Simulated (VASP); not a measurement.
Runs of VASP 6.6.1 on Au. The structure is that of space group P6_3/mmc (No. 194), or close to it. The cells are those of the table. This isn't the form of Au at room conditions, which is fcc.

```csv
task,cell,cutoff (eV),gap on the mesh (eV),pressure (GPa)
electric field gradients,"a = 2.929, b = 2.929, c = 4.880 Å, angles 90.0, 90.0, 120.0°, 2 atoms",400,none,-9.0
electric field gradients,"a = 2.900, b = 2.900, c = 4.782 Å, angles 90.0, 90.0, 120.0°, 2 atoms",400,none,-3.8
single point,"a = 2.900, b = 2.900, c = 5.026 Å, angles 90.0, 90.0, 120.0°, 2 atoms",500,none,-9.8
electric field gradients,"a = 2.987, b = 2.987, c = 4.880 Å, angles 90.0, 90.0, 120.0°, 2 atoms",400,none,-13.0
electric field gradients,"a = 2.842, b = 2.842, c = 4.880 Å, angles 90.0, 90.0, 120.0°, 2 atoms",400,none,(a)
electric field gradients,"a = 2.900, b = 2.900, c = 4.734 Å, angles 90.0, 90.0, 120.0°, 2 atoms",400,none,(b)
electric field gradients,"a = 2.900, b = 2.900, c = 4.831 Å, angles 90.0, 90.0, 120.0°, 2 atoms",400,none,-5.3
```

Alike in all rows: level PBEsol; potentials or basis VASP PAW PBE potentials, release 64 (Au); no spin polarisation; k mesh 14 × 14 × 8; smearing fermi-dirac 0.03 eV.

Problem. Fill in the values left out.

Solution. (a) -0.3; (b) -2.2.

Caveats: the PAW data sets were made with another functional, which shifts forces and pressure a little; spin-orbit coupling is left out, which moves the levels of the heavy elements; the cell stands under tension (at least some runs).

A k mesh can miss the band edges, and the runs leave out spin-orbit coupling on Au.

A gap of «none» marks levels without a gap at the run's occupations.

Run times: 7 timed runs behind this (inputs of 2 atoms) took 23 to 61 s of wall time each (median 38 s), on one MPI rank of Intel Xeon (Emerald Rapids) or Intel Xeon 8481C. Among them: PBEsol single point, 51 s. Launch command: `mpirun -np 1 vasp_std > vasp.out`. The hosts were shared with other jobs.
